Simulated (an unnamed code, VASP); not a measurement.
LiGe2P3: VASP beside the unnamed code

Contents of INCAR:

```
PREC = Accurate ; ENCUT = 600
EDIFF = 1E-6 ; ISMEAR = 0
SIGMA = 0.1 ; LREAL = F
LASPH = T ; NELM = 100
ALGO = Normal ; ISIF = 3
LWAVE = F ; LCHARG = F
GGA = PE ; IBRION = 2
NSW = 90 ; EDIFFG = -0.04
```

Contents of KPOINTS:

```
Automatic mesh
0
Gamma
  6 6 6
```

POSCAR

```
LiGe2P3
1.0
    5.6977310495      0.0000000000      0.0000000000
   -2.8488655247      4.9343798327      0.0000000000
    0.0000000000      0.0000000000      3.4694503229
Li Ge P
1 2 3
Direct
    0.0000000000      0.0000000000      0.0000000000
    0.3333333333      0.6666666667      0.0000000000
    0.6666666667      0.3333333333      0.0000000000
    0.5000000000      0.0000000000      0.5000000000
    0.5000000000      0.5000000000      0.5000000000
    0.0000000000      0.5000000000      0.5000000000
```

Input for the unnamed code:

```yaml
crystal:
  lattice:
    - [5.6977310495, 0.0, 0.0]
    - [-2.8488655247, 4.9343798327, 0.0]
    - [0.0, 0.0, 3.4694503229]
  atoms:
    - { symbol: Li, position: [0.0, 0.0, 0.0] }
    - { symbol: Ge, position: [0.3333333333, 0.6666666667, 0.0] }
    - { symbol: Ge, position: [0.6666666667, 0.3333333333, 0.0] }
    - { symbol: P, position: [0.5, 0.0, 0.5] }
    - { symbol: P, position: [0.5, 0.5, 0.5] }
    - { symbol: P, position: [0.0, 0.5, 0.5] }
basis:
  ecutwfc: 420
kpoints:
  mp_grid: { grid: [6, 6, 6] }
hamiltonian:
  xc: pbe
scf:
  occupations: { method: gaussian, width: 0.1 }
  lower_state_search: "off"
output:
  forces: true
  stress: true
  eigenvalues: true
relax:
  adjacent_minimum: "off"
  f_tol: 0.04
  max_steps: 70
  cell: { stress_tol: 0.4 }
```

Alike in both runs: task relaxation of cell and atoms; functional PBE; k mesh 6 × 6 × 6; occupations gaussian, width 0.1 eV; no spin polarisation.

|  | VASP | unnamed code |
| --- | --- | --- |
| version | VASP 6.6.1 | unnamed code |
| potentials or method | VASP PAW PBE potentials, release 64 (Li_sv, Ge_d, P) | scalar-relativistic, plane waves, PAW |
| plane-wave cutoff (eV) | 600 | 420 |
| valence electrons in the cell | 46 | 46 |

```tsv
	VASP	unnamed code	unnamed code less VASP
gap on the k mesh at the Fermi level, each at its own relaxed structure (eV)	none	none	-
relaxed volume (Å³/atom)	20.43	20.82	+0.388
relaxed length of the cell vector where the two differ most in proportion (Å)	3.809	3.407	-0.4024
```

A gap of «none» marks a metal or a gap that the smearing closes. One of these differences is far larger than is usual between the two programs; its cause wasn't traced.

Noted on VASP's run: the cutoff is under 1.25 times that of the potentials, so the pressure is a little rough; the volume moved by over 15 %.

How long it took:

|  | VASP | unnamed code |
| --- | --- | --- |
| wall time | not given | 36 s |
| run on | 1 core | 1 thread |
| processor | virtual AMD Turin | Intel Xeon 6975P-C (Granite Rapids) |
| launch command | `mpirun -np 1 vasp_std > vasp.out` | `dft run input.yaml --threads 1 --pin off --max-ram 2560MiB --backend cpu --events-out ev --progress --plain --runs-dir out` |

Each time is that of a single run on a host shared with other jobs, which can slow it. The unnamed code's time covers its whole relaxation, of 13 steps. The unnamed code was a development build.
